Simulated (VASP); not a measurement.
Wanted: the native input for a VASP 6.6.1 run.

```yaml
Task: single point
Functional: PBE
Potentials_or_basis: VASP PAW PBE potentials, release 64 (Nb_sv)
Cutoff: 400 eV
k_mesh: 13 × 13 × 1
Occupations: gaussian, width 0.1 eV
Spin: no spin polarisation
Dipole_correction: yes
Further_INCAR_settings: ALGO = Normal; EDIFF = 1e-06; NBANDS = 48; NELMDL = -8
```

The structure of Nb lies in POSCAR:

```
Nb
1.0
    2.8675105720      0.0000000000      0.0000000000
   -0.9558368573      2.7035148941      0.0000000000
    0.0000000000      0.0000000000     26.7065628889
Nb
6
Direct
    0.5000000000      0.5000000000      0.2849691943
    0.0000000000      0.0000000000      0.3688388465
    0.5000000000      0.5000000000      0.4566614882
    0.0000000000      0.0000000000      0.5433385128
    0.5000000000      0.5000000000      0.6311611537
    0.0000000000      0.0000000000      0.7150308046
```

One way to write it, as run:

INCAR

```
  PREC = Accurate
  ENCUT = 400
  EDIFF = 1E-6
  ISMEAR = 0
  SIGMA = 0.1
  LREAL = False
  LASPH = True
  NELM = 120
  ALGO = Normal
  ISIF = 2
  LWAVE = False
  LCHARG = True
  LDIPOL = True
  IDIPOL = 3
  DIPOL = 0.5 0.5 0.500
  GGA = PE
  LELF = True
  LVHAR = True
  LVACPOTAV = True
  NBANDS = 48
  GGA_COMPAT = False
  NELMDL = -8
```

KPOINTS

```
regular mesh
0
Gamma
  13 13 1
```

Potentials or basis: VASP PAW PBE potentials, release 64 (Nb_sv).

The run is started by

```console
$ cat potpaw_PBE.64/Nb_sv/POTCAR > POTCAR
$ mpirun -np 1 vasp_std > vasp.out
```

Results of the run:

- Largest force: 0.006 eV/Å
- Band gap on the k mesh: zero (bands 39 and 40 overlap by 2.17 eV)

It took 21 min on 1 thread of Intel Xeon 8259CL (shared host), peak memory 0.39 GiB.
